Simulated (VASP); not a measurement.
# Li3BO (Pm-3m) in VASP: single point with r2SCAN

Aim: the single point of Li3BO with r2SCAN.

All numbers are computed with VASP 6.6.1; they aren't measurements. Logs are shortened: lines on timing, memory, paths and dates and some standing lists are left out, and cuts for length are marked.

## Step 1: The cell of the first run

Symmetry: Pm-3m, No. 221, cubic system. The conventional cell has a = 3.556 Å, b = 3.556 Å, c = 3.556 Å, α = 90.00°, β = 90.00°, γ = 90.00°. B (site symmetry m-3m) has 6 Li at 1.78 Å within 2.4 Å. Li (site symmetry 4/mmm) has 2 B at 1.78 Å within 2.4 Å. O (site symmetry m-3m) has 12 Li at 2.51 Å and 8 B at 3.08 Å within 3.3 Å.

## Step 2: Single point, r2SCAN

Contents of POSCAR:

```
Li3BO
1.0
    3.5558230000      0.0000000000      0.0000000000
    0.0000000000      3.5558230000      0.0000000000
    0.0000000000      0.0000000000      3.5558230000
B Li O
1 3 1
Direct
    0.5000000000      0.5000000000      0.5000000000
    0.0000000000      0.5000000000      0.5000000000
    0.5000000000      0.0000000000      0.5000000000
    0.5000000000      0.5000000000      0.0000000000
    0.0000000000      0.0000000000      0.0000000000
```

Contents of INCAR.step1:

```
  ALGO = Normal
  EDIFF = 1E-4
  ENCUT = 520
  GGA = PE
  ISMEAR = -1
  LASPH = True
  LCHARG = False
  LREAL = False
  LWAVE = True
  NBANDS = 17
  NELM = 80
  PREC = Accurate
  SIGMA = 0.1
```

Contents of INCAR.step2:

```
  ALGO = Normal
  EDIFF = 1E-7
  ENCUT = 520
  ISIF = 2
  ISMEAR = -1
  ISTART = 1
  LASPH = True
  LCHARG = False
  LMIXTAU = True
  LREAL = False
  LWAVE = False
  METAGGA = R2SCAN
  NBANDS = 17
  NELM = 80
  PREC = Accurate
  SIGMA = 0.1
```

Contents of KPOINTS:

```
k-points
0
Gamma
  9 9 9
```

Potentials or basis: VASP PAW PBE potentials, release 64 (B, Li_sv, O).

Command:

```
$ cat potpaw_PBE.64/B/POTCAR potpaw_PBE.64/Li_sv/POTCAR potpaw_PBE.64/O/POTCAR > POTCAR
$ cp INCAR.step1 INCAR
$ mpirun -np 1 vasp_std > vasp.out
$ cp INCAR.step2 INCAR
$ mpirun -np 1 vasp_std > vasp.out
```

OUTCAR:

```text
EDIFF = 1E-7
   ENCUT = 520
   ISIF = 2
   ISMEAR = -1
   ISTART = 1
   LASPH = True
   LREAL = False
   METAGGA = R2SCAN
   NELM = 80
   PREC = Accurate

 ion  position               nearest neighbor table
   1  0.500  0.500  0.500-   2 1.78   3 1.78   4 1.78   4 1.78   3 1.78   2 1.78
   2  0.000  0.500  0.500-   1 1.78   1 1.78   4 2.51   4 2.51   3 2.51   3 2.51   3 2.51   4 2.51
                             4 2.51   3 2.51
   3  0.500  0.000  0.500-   1 1.78   1 1.78   4 2.51   4 2.51   2 2.51   2 2.51   4 2.51   4 2.51
                             2 2.51   2 2.51
   4  0.500  0.500  0.000-   1 1.78   1 1.78   3 2.51   2 2.51   2 2.51   3 2.51   3 2.51   3 2.51
                             2 2.51   2 2.51
   5  0.000  0.000  0.000-

  LATTYP: Found a simple cubic cell.
 ALAT       =     3.5558230000

  Lattice vectors:

 A1 = (   3.5558230000,   0.0000000000,   0.0000000000)
 A2 = (   0.0000000000,   3.5558230000,   0.0000000000)
 A3 = (   0.0000000000,   0.0000000000,   3.5558230000)

Analysis of symmetry for initial positions (statically):
=====================================================================
 Subroutine PRICEL returns:
 Original cell was already a primitive cell.

 Routine SETGRP: Setting up the symmetry group for a
 simple cubic supercell.

 Subroutine GETGRP returns: Found 48 space group operations
 (whereof 48 operations were pure point group operations)
 out of a pool of 48 trial point group operations.

The static configuration has the point symmetry O_h .

Analysis of symmetry for dynamics (positions and initial velocities):
=====================================================================
 Subroutine PRICEL returns:
 Original cell was already a primitive cell.

 Routine SETGRP: Setting up the symmetry group for a
 simple cubic supercell.

 Subroutine GETGRP returns: Found 48 space group operations
 (whereof 48 operations were pure point group operations)
 out of a pool of 48 trial point group operations.

The dynamic configuration has the point symmetry O_h .

 Subroutine INISYM returns: Found 48 space group operations
 (whereof 48 operations are pure point group operations),
 and found     1 'primitive' translations

----------------------------------------------------------------------------------------

                                     Primitive cell

  volume of cell :      44.9594

  direct lattice vectors                    reciprocal lattice vectors
     3.555823000  0.000000000  0.000000000     0.281228846  0.000000000  0.000000000
     0.000000000  3.555823000  0.000000000     0.000000000  0.281228846  0.000000000
     0.000000000  0.000000000  3.555823000     0.000000000  0.000000000  0.281228846

  length of vectors
     3.555823000  3.555823000  3.555823000     0.281228846  0.281228846  0.281228846

  position of ions in fractional coordinates (direct lattice)
     0.500000000  0.500000000  0.500000000
     0.000000000  0.500000000  0.500000000
     0.500000000  0.000000000  0.500000000
     0.500000000  0.500000000  0.000000000
     0.000000000  0.000000000  0.000000000

  ion indices of the primitive-cell ions
   primitive index   ion index
                 1           1
                 2           2
                 3           3
                 4           4
                 5           5

----------------------------------------------------------------------------------------

 KPOINTS: k-points

Automatic generation of k-mesh.
 Grid dimensions read from file:
 generate k-points for:    9    9    9

 Generating k-lattice:

  Cartesian coordinates                     Fractional coordinates (reciprocal lattice)
     0.031247650  0.000000000  0.000000000     0.111111111  0.000000000  0.000000000
     0.000000000  0.031247650  0.000000000     0.000000000  0.111111111  0.000000000
     0.000000000  0.000000000  0.031247650     0.000000000  0.000000000  0.111111111

  Length of vectors
     0.031247650  0.031247650  0.031247650

  Shift w.r.t. Gamma in fractional coordinates (k-lattice)
     0.000000000  0.000000000  0.000000000

 Subroutine IBZKPT returns following result:
 ===========================================

 Found     35 irreducible k-points:

 Following reciprocal coordinates:
            Coordinates               Weight
  0.000000  0.000000  0.000000      1.000000
  0.111111  0.000000  0.000000      6.000000
  0.222222  0.000000  0.000000      6.000000
  0.333333  0.000000  0.000000      6.000000
  0.444444  0.000000  0.000000      6.000000
  0.111111  0.111111  0.000000     12.000000
[... 16 lines left out ...]
  0.333333  0.333333  0.111111     24.000000
  0.444444  0.333333  0.111111     48.000000
 [... further k-points ...]
   k-points           NKPTS =     35   k-points in BZ     NKDIM =     35   number of bands    NBANDS=     17
   number of dos      NEDOS =    301   number of ions     NIONS =      5
   total plane-waves  NPLWV =  21952
   dimension x,y,z NGX =    28 NGY =   28 NGZ =   28
   dimension x,y,z NGXF=    56 NGYF=   56 NGZF=   56
   ions per type =               1   3   1
   NGX,Y,Z   is equivalent  to a cutoff of  13.09, 13.09, 13.09 a.u.
   NGXF,Y,Z  is equivalent  to a cutoff of  26.18, 26.18, 26.18 a.u.
 SYSTEM =  unknown system
   PREC   = accura    normal or accurate (medium, high low for compatibility)
   ISTART =      1    job   : 0-new  1-cont  2-samecut
   ICHARG =      0    charge: 1-file 2-atom 10-const
   ISPIN  =      1    spin polarized calculation?
   LNONCOLLINEAR =      F non collinear calculations
   LSORBIT =      F    spin-orbit coupling
   LASPH  =      T    aspherical Exc in radial PAW
   ENCUT  =  520.0 eV  38.22 Ry    6.18 a.u.   6.61  6.61  6.61*2*pi/ulx,y,z
   NELM   =     80;   NELMIN=  2; NELMDL=  0     # of ELM steps
   EDIFF  = 0.1E-06   stopping-criterion for ELM
   LREAL  =      F    real-space projection
   EDIFFG = 0.1E-05   stopping-criterion for IOM
   NSW    =      0    number of steps for IOM
   IBRION =     -1    ionic relax: 0-MD 1-quasi-New 2-CG
   NFREE  =      0    steps in history (QN), initial steepest desc. (CG)
   ISIF   =      2    stress and relaxation
   ISYM   =      2    0-nonsym 1-usesym 2-fastsym
   POTIM  = 0.5000    time-step for ionic-motion
   TEBEG  =    0.0;   TEEND  =   0.0 temperature during run
   PSTRESS=    0.0 pullay stress
   NELECT =      18.0000    total number of electrons
   NUPDOWN=      -1.0000    fix difference up-down
   EMIN   =  10.00;   EMAX   =-10.00  energy-range for DOS
   EFERMI =   0.00;   METHOD = LEGACY
   ISMEAR =    -1;   SIGMA  =   0.10  broadening in eV -4-tet -1-fermi 0-gaus
   EFERMI_NEDOS =   21; number of points for ismear=-14 and -15
   IALGO  =     38    algorithm
   IMIX   =      4    mixing-type and parameters
     AMIX     =   0.40;   BMIX     =  1.00
     AMIX_MAG =   1.60;   BMIX_MAG =  1.00
  volume/ion in A,a.u.               =       8.99        60.68
  Fermi-wavevector in a.u.,A,eV,Ry     =   1.206588  2.280120 19.808092  1.455854
  Thomas-Fermi vector in A             =   2.342250
   LORBIT       =      0    0 simple, 1 ext, 2 COOP (PROOUT), +10 PAW based schemes
   METAGGA = R2SCAN    functional components
   LHFCALC =     F    Hartree Fock is set to
   AEXX    =    0.0000 exact exchange contribution
   IVDW    =     0    specifies the selected vdW correction
   LEPSILON=     F    determine dielectric tensor
   LRPA    =     F    only Hartree local field effects (RPA)
 non-spin polarized calculation
  energy-cutoff  :      520.00
  volume of cell :       44.96
 maximum number of plane-waves:      1231
 NGX is ok and might be reduce to    28

 number of electron      18.0000027 magnetization

 Free energy of the ion-electron system (eV)
  ---------------------------------------------------
  ext. energy  EPLUGINS =         0.00000000
  ---------------------------------------------------
  free energy    TOTEN  =       -15.95233979 eV

  energy without entropy =      -15.84525689  energy(sigma->0) =      -15.89879834

 E-fermi :   2.7115     XC(G=0): -10.2408

 val. band max:        2.6923390639   @ k =   0.4444   0.2222   0.2222
 cond. band min:       2.7483096062   @ k =   0.4444   0.4444   0.1111
 fundamental gap:      0.0559705424
 Fermi energy:         2.7114580714

 k-point     1 :       0.0000    0.0000    0.0000
  band No.  band energies     occupation
      1     -44.1951      2.00000
      2     -44.0166      2.00000
      3     -44.0166      2.00000
      4     -15.3854      2.00000
      5      -3.2112      2.00000
      6      -0.4905      2.00000
[... 9 lines left out ...]
     16      17.6538      0.00000
     17      17.6546      0.00000

 k-point     2 :       0.1111    0.0000    0.0000
  band No.  band energies     occupation
      1     -44.1903      2.00000
      2     -44.0214      2.00000
      3     -44.0165      2.00000
      4     -15.3760      2.00000
      5      -3.3672      2.00000
      6      -0.4116      2.00000
[... 9 lines left out ...]
     16      16.0059      0.00000
     17      17.5634      0.00000

 k-point     3 :       0.2222    0.0000    0.0000
  band No.  band energies     occupation
      1     -44.1766      2.00000
      2     -44.0351      2.00000
      3     -44.0162      2.00000
      4     -15.3520      2.00000
      5      -3.7053      2.00000
      6      -0.1894      2.00000
[... 392 lines left out ...]
 k-point    23 :       0.3333    0.3333    0.1111
  band No.  band energies     occupation
      1     -44.1230      2.00000
      2     -44.0610      2.00000
      3     -44.0425      2.00000
      4     -15.2449      2.00000
      5      -4.1134      2.00000
      6      -1.0208      2.00000
[... 9 lines left out ...]
     16      14.9384      0.00000
     17      16.7583      0.00000

 k-point    24 :       0.4444    0.3333    0.1111
  band No.  band energies     occupation
      1     -44.1067      2.00000
      2     -44.0728      2.00000
      3     -44.0468      2.00000
      4     -15.2241      2.00000
      5      -4.1473      2.00000
      6      -1.0220      2.00000
[... 9 lines left out ...]
     16      15.0875      0.00000
     17      16.6797      0.00000

 [... further k-points ...]

------------------------ aborting loop because EDIFF is reached ----------------------------------------

  FORCE on cell =-STRESS in cart. coord.  units (eV):
  Direction    XX          YY          ZZ          XY          YZ          ZX
  --------------------------------------------------------------------------------------
  -------------------------------------------------------------------------------------
  Total        7.8216399      7.8216399      7.8216399      0.0000000     -0.0000000      0.0000000
  in kB      278.7327486    278.7327486    278.7327486      0.0000000     -0.0000000      0.0000000
  external PRESSURE =     278.7327486 kB  Pullay stress =       0.0000000 kB

 VOLUME and BASIS-vectors are now :
 -----------------------------------------------------------------------------
  energy-cutoff  :      520.00
  volume of cell :       44.96
      direct lattice vectors                 reciprocal lattice vectors
     3.555823000  0.000000000  0.000000000     0.281228846  0.000000000  0.000000000
     0.000000000  3.555823000  0.000000000     0.000000000  0.281228846  0.000000000
     0.000000000  0.000000000  3.555823000     0.000000000  0.000000000  0.281228846

 POSITION                                       TOTAL-FORCE (eV/Angst)
 -----------------------------------------------------------------------------------
      1.77791      1.77791      1.77791         0.000000      0.000000      0.000000
      0.00000      1.77791      1.77791         0.000000      0.000000      0.000000
      1.77791      0.00000      1.77791         0.000000      0.000000      0.000000
      1.77791      1.77791      0.00000         0.000000      0.000000      0.000000
      0.00000      0.00000      0.00000         0.000000      0.000000      0.000000
 -----------------------------------------------------------------------------------
    total drift:                                0.000000      0.000000      0.000000

  FREE ENERGIE OF THE ION-ELECTRON SYSTEM (eV)
  ---------------------------------------------------
  free  energy   TOTEN  =       -15.9523397877 eV

  energy  without entropy=      -15.8452568914  energy(sigma->0) =      -15.89879834
```

It took 3.2 min on 1 thread of Intel Xeon 8481C, shared host; peak memory 0.17 GiB.

Results:

* Free energy: -15.9523 eV
* Band gap on the k mesh: zero (bands 9 and 10 overlap by 1.37 eV)

Levels at points of the mesh, in eV from the Fermi level:
```
           k point  band 7  band 8  band 9  band 10  band 11  band 12
(0.00, 0.00, 0.00)   -3.20   -3.20    0.24     0.24     0.24     8.21
```

Caveat: the cutoff is under 1.25 times the usual one of these potentials, so pressure, stress and relaxed cells hold a basis-set (Pulay) error; the PAW data sets were made with another functional, which shifts forces and pressure a little.

The gap in the log of VASP goes by the Fermi energy; the results here count the filled bands.